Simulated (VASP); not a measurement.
# LaSnRh3 (Pm-3m) in VASP: single point with PBE

Aim: the single point of LaSnRh3 with PBE.

Program: VASP 6.6.1. These are calculated values, not measurements. Logs are shortened: lines on timing, memory, paths and dates and some standing lists are left out, and cuts for length are marked.

## 1. The cell of the first run

The structure is cubic, space group Pm-3m (No. 221). Conventional cell: a = 4.617 Å, b = 4.617 Å, c = 4.617 Å, α = 90.00°, β = 90.00°, γ = 90.00°. Rh (site symmetry 4/mmm) has 2 Sn at 2.31 Å within 3.1 Å. Sn (site symmetry m-3m) has 6 Rh at 2.31 Å within 3.1 Å. La (site symmetry m-3m) has 12 Rh at 3.26 Å and 8 Sn at 4.00 Å within 4.3 Å.

## 2. Single point, PBE

Input file INCAR:

```
SYSTEM = LaSnRh3
PREC = Accurate
ENCUT = 500
EDIFF = 1E-6
ISMEAR = -1
SIGMA = 0.1
LREAL = .False.
LASPH = .True.
NELM = 200
ALGO = Normal
ISIF = 2
LWAVE = .False.
LCHARG = .False.
GGA = PE
NBANDS = 43
GGA_COMPAT = .False.
LMAXMIX = 6
```

Input file KPOINTS:

```
regular mesh
0
Gamma
  7 7 7
  0 0 0
```

Input file POSCAR:

```
LaSnRh3
1.0
    4.6168940000      0.0000000000      0.0000000000
    0.0000000000      4.6168940000      0.0000000000
    0.0000000000      0.0000000000      4.6168940000
Rh Sn La
3 1 1
Direct
    0.0000000000      0.5000000000      0.5000000000
    0.5000000000      0.0000000000      0.5000000000
    0.5000000000      0.5000000000      0.0000000000
    0.5000000000      0.5000000000      0.5000000000
    0.0000000000      0.0000000000      0.0000000000
```

Potentials or basis: VASP PAW PBE potentials, release 64 (Rh_pv, Sn_d, La).

Launch:

```console
$ cat potpaw_PBE.64/Rh_pv/POTCAR potpaw_PBE.64/Sn_d/POTCAR potpaw_PBE.64/La/POTCAR > POTCAR
$ mpirun -np 1 vasp_std > vasp.out
```

OUTCAR:

```text
SYSTEM = LaSnRh3
   PREC = Accurate
   ENCUT = 500
   EDIFF = 1E-6
   ISMEAR = -1
   LREAL = .False.
   LASPH = .True.
   NELM = 200
   ISIF = 2
   GGA = PE

 ion  position               nearest neighbor table
   1  0.000  0.500  0.500-   4 2.31   4 2.31   2 3.26   5 3.26   3 3.26   5 3.26   2 3.26   5 3.26
                             5 3.26   2 3.26   3 3.26   3 3.26   3 3.26   2 3.26
   2  0.500  0.000  0.500-   4 2.31   4 2.31   1 3.26   5 3.26   3 3.26   5 3.26   1 3.26   3 3.26
                             3 3.26   3 3.26   1 3.26   5 3.26   5 3.26   1 3.26
   3  0.500  0.500  0.000-   4 2.31   4 2.31   1 3.26   5 3.26   1 3.26   2 3.26   2 3.26   2 3.26
                             5 3.26   2 3.26   1 3.26   5 3.26   1 3.26   5 3.26
   4  0.500  0.500  0.500-   1 2.31   2 2.31   3 2.31   3 2.31   2 2.31   1 2.31
   5  0.000  0.000  0.000-   1 3.26   2 3.26   3 3.26   1 3.26   2 3.26   1 3.26   3 3.26   1 3.26
                             2 3.26   3 3.26   2 3.26   3 3.26

  LATTYP: Found a simple cubic cell.
 ALAT       =     4.6168940000

  Lattice vectors:

 A1 = (   4.6168940000,   0.0000000000,   0.0000000000)
 A2 = (   0.0000000000,   4.6168940000,   0.0000000000)
 A3 = (   0.0000000000,   0.0000000000,   4.6168940000)

Analysis of symmetry for initial positions (statically):
=====================================================================
 Subroutine PRICEL returns:
 Original cell was already a primitive cell.

 Routine SETGRP: Setting up the symmetry group for a
 simple cubic supercell.

 Subroutine GETGRP returns: Found 48 space group operations
 (whereof 48 operations were pure point group operations)
 out of a pool of 48 trial point group operations.

The static configuration has the point symmetry O_h .

Analysis of symmetry for dynamics (positions and initial velocities):
=====================================================================
 Subroutine PRICEL returns:
 Original cell was already a primitive cell.

 Routine SETGRP: Setting up the symmetry group for a
 simple cubic supercell.

 Subroutine GETGRP returns: Found 48 space group operations
 (whereof 48 operations were pure point group operations)
 out of a pool of 48 trial point group operations.

The dynamic configuration has the point symmetry O_h .

 Subroutine INISYM returns: Found 48 space group operations
 (whereof 48 operations are pure point group operations),
 and found     1 'primitive' translations

----------------------------------------------------------------------------------------

                                     Primitive cell

  volume of cell :      98.4124

  direct lattice vectors                    reciprocal lattice vectors
[... 86 lines left out ...]
   ENCUT  =  500.0 eV  36.75 Ry    6.06 a.u.   8.42  8.42  8.42*2*pi/ulx,y,z
   NELM   =    200;   NELMIN=  2; NELMDL= -5     # of ELM steps
   EDIFF  = 0.1E-05   stopping-criterion for ELM
   LREAL  =      F    real-space projection
[... 7 lines left out ...]
   TEBEG  =    0.0;   TEEND  =   0.0 temperature during run
   PSTRESS=    0.0 pullay stress
   NELECT =      70.0000    total number of electrons
   NUPDOWN=      -1.0000    fix difference up-down
   EMIN   =  10.00;   EMAX   =-10.00  energy-range for DOS
   EFERMI =   0.00;   METHOD = LEGACY
   ISMEAR =    -1;   SIGMA  =   0.10  broadening in eV -4-tet -1-fermi 0-gaus
   EFERMI_NEDOS =   21; number of points for ismear=-14 and -15
   IALGO  =     38    algorithm
   IMIX   =      4    mixing-type and parameters
     AMIX     =   0.40;   BMIX     =  1.00
     AMIX_MAG =   1.60;   BMIX_MAG =  1.00
  volume/ion in A,a.u.               =      19.68       132.82
  Fermi-wavevector in a.u.,A,eV,Ry     =   1.461361  2.761572 29.056288  2.135577
  Thomas-Fermi vector in A             =   2.577702
   LORBIT       =      0    0 simple, 1 ext, 2 COOP (PROOUT), +10 PAW based schemes
   GGA     = PE    functional components
   LHFCALC =     F    Hartree Fock is set to
   AEXX    =    0.0000 exact exchange contribution
   IVDW    =     0    specifies the selected vdW correction
   LEPSILON=     F    determine dielectric tensor
   LRPA    =     F    only Hartree local field effects (RPA)
 non-spin polarized calculation
  energy-cutoff  :      500.00
  volume of cell :       98.41
 maximum number of plane-waves:      2517
 NGX is ok and might be reduce to    36

 number of electron      70.0000035 magnetization

 Free energy of the ion-electron system (eV)
  ---------------------------------------------------
  ext. energy  EPLUGINS =         0.00000000
  ---------------------------------------------------
  free energy    TOTEN  =       -29.09629364 eV

  energy without entropy =      -29.06395571  energy(sigma->0) =      -29.08012468

 E-fermi :   9.9110     XC(G=0): -11.8094

 val. band max:        9.7759928499   @ k =   0.4286   0.4286   0.2857
 cond. band min:       9.9563347209   @ k =   0.1429   0.0000   0.0000
 fundamental gap:      0.1803418710
 Fermi energy:         9.9109516770

 k-point     1 :       0.0000    0.0000    0.0000
  band No.  band energies     occupation
      1     -36.4291      2.00000
      2     -36.4291      2.00000
      3     -36.4291      2.00000
      4     -35.7567      2.00000
      5     -35.7567      2.00000
      6     -35.7567      2.00000
[... 909 lines left out ...]
     42      12.2507      0.00000
     43      12.2726      0.00000

------------------------ aborting loop because EDIFF is reached ----------------------------------------

  FORCE on cell =-STRESS in cart. coord.  units (eV):
  Direction    XX          YY          ZZ          XY          YZ          ZX
  --------------------------------------------------------------------------------------
  -------------------------------------------------------------------------------------
  Total       14.7262848     14.7262848     14.7262848      0.0000000     -0.0000000      0.0000000
  in kB      239.7474880    239.7474880    239.7474880      0.0000000     -0.0000000      0.0000000
  external PRESSURE =     239.7474880 kB  Pullay stress =       0.0000000 kB

 VOLUME and BASIS-vectors are now :
 -----------------------------------------------------------------------------
  energy-cutoff  :      500.00
  volume of cell :       98.41
      direct lattice vectors                 reciprocal lattice vectors
     4.616894000  0.000000000  0.000000000     0.216595833  0.000000000  0.000000000
     0.000000000  4.616894000  0.000000000     0.000000000  0.216595833  0.000000000
     0.000000000  0.000000000  4.616894000     0.000000000  0.000000000  0.216595833

 POSITION                                       TOTAL-FORCE (eV/Angst)
 -----------------------------------------------------------------------------------
      0.00000      2.30845      2.30845         0.000000      0.000000      0.000000
      2.30845      0.00000      2.30845         0.000000      0.000000      0.000000
      2.30845      2.30845      0.00000         0.000000      0.000000      0.000000
      2.30845      2.30845      2.30845         0.000000      0.000000      0.000000
      0.00000      0.00000      0.00000         0.000000      0.000000      0.000000
 -----------------------------------------------------------------------------------
    total drift:                                0.000000      0.000000      0.000000

  FREE ENERGIE OF THE ION-ELECTRON SYSTEM (eV)
  ---------------------------------------------------
  free  energy   TOTEN  =       -29.0962936425 eV

  energy  without entropy=      -29.0639557107  energy(sigma->0) =      -29.08012468
```

OSZICAR:

```text
N       E                     dE             d eps       ncg     rms          rms(c)
DAV:   1     0.861553286940E+03    0.86155E+03   -0.35914E+04  2208   0.252E+03
DAV:   2     0.985145671491E+02   -0.76304E+03   -0.73240E+03  1808   0.600E+02
DAV:   3    -0.135929452910E+02   -0.11211E+03   -0.10238E+03  1930   0.202E+02
DAV:   4    -0.288321378002E+02   -0.15239E+02   -0.14483E+02  3064   0.653E+01
DAV:   5    -0.296022464824E+02   -0.77011E+00   -0.76067E+00  2719   0.131E+01    0.144E+01
DAV:   6    -0.292984279710E+02    0.30382E+00   -0.50269E+00  2421   0.119E+01    0.615E+00
DAV:   7    -0.291382803808E+02    0.16015E+00   -0.14977E+00  2623   0.777E+00    0.494E+00
DAV:   8    -0.290959417542E+02    0.42339E-01   -0.20994E-01  2368   0.285E+00    0.386E-01
DAV:   9    -0.290955484060E+02    0.39335E-03   -0.23333E-02  3144   0.115E+00    0.237E-01
DAV:  10    -0.290961672989E+02   -0.61889E-03   -0.29572E-03  2624   0.281E-01    0.109E-01
DAV:  11    -0.290962842238E+02   -0.11692E-03   -0.37979E-04  3072   0.147E-01    0.408E-02
DAV:  12    -0.290962964917E+02   -0.12268E-04   -0.47585E-05  2392   0.405E-02    0.123E-02
DAV:  13    -0.290962942577E+02    0.22340E-05   -0.16112E-05  2656   0.319E-02    0.732E-03
DAV:  14    -0.290962936425E+02    0.61521E-06   -0.14417E-06  1768   0.111E-02
   1 F= -.29096294E+02 E0= -.29080125E+02  d E =-.323379E-01
```

It took 1.7 min on 1 thread of Intel Xeon (Emerald Rapids), shared host; peak memory 0.26 GiB.

What came out:

```yaml
Free_energy: -29.0963 eV
Pressure: 24.0 GPa
Band_gap_on_the_k_mesh: zero (bands 35 and 36 overlap by 1.10 eV)
```

Caveat: the cell stands under pressure; spin-orbit coupling is left out, which moves the levels of the heavy elements.

The gap in the log of VASP goes by the Fermi energy; the results here count the filled bands.